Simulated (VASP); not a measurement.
Write the native input for VASP 6.6.1 that does the following.

```
Task                   : single point
Functional             : PBE
Potentials or basis    : VASP PAW PBE potentials, release 64 (Cd)
Cutoff                 : 520 eV
k mesh                 : 10 × 10 × 3
Occupations            : fermi-dirac, width 0.05 eV
Spin                   : no spin polarisation
Dipole correction      : no
Further INCAR settings : ALGO = Fast; EDIFF = 1e-06; NBANDS = 32
```

The structure of Cd lies in POSCAR:

```
Cd
1.0
    3.1135521260      0.0000000000      0.0000000000
   -1.5567760630      2.6964152371      0.0000000000
    0.0000000000      0.0000000000     10.4998167014
Cd
4
Direct
    0.6666666667      0.3333333333      0.7500000000
    0.0000000000      0.0000000000      0.5000000000
    0.3333333333      0.6666666667      0.2500000000
    0.0000000000      0.0000000000      0.0000000000
```

The input as run:

INCAR

```
SYSTEM = Cd
PREC = Accurate
ENCUT = 520
EDIFF = 1E-6
ISMEAR = -1
SIGMA = 0.05
LREAL = .FALSE.
LASPH = .TRUE.
NELM = 100
ALGO = Fast
ISIF = 2
LWAVE = .FALSE.
LCHARG = .FALSE.
GGA = PE
NBANDS = 32
```

KPOINTS

```
regular mesh
0
G
  10 10 3
  0 0 0
```

Potentials or basis: VASP PAW PBE potentials, release 64 (Cd).

Run with:

```bash
$ cat potpaw_PBE.64/Cd/POTCAR > POTCAR
$ mpirun -np 1 vasp_std > vasp.out
```

Results of the run:

| Quantity | Value |
| --- | --- |
| Pressure | 1.9 GPa |
| Band gap on the k mesh | zero (bands 24 and 25 overlap by 2.58 eV) |

Run time: 99 s on 1 thread of Intel Xeon 8259CL (shared host), peak memory 0.23 GiB.
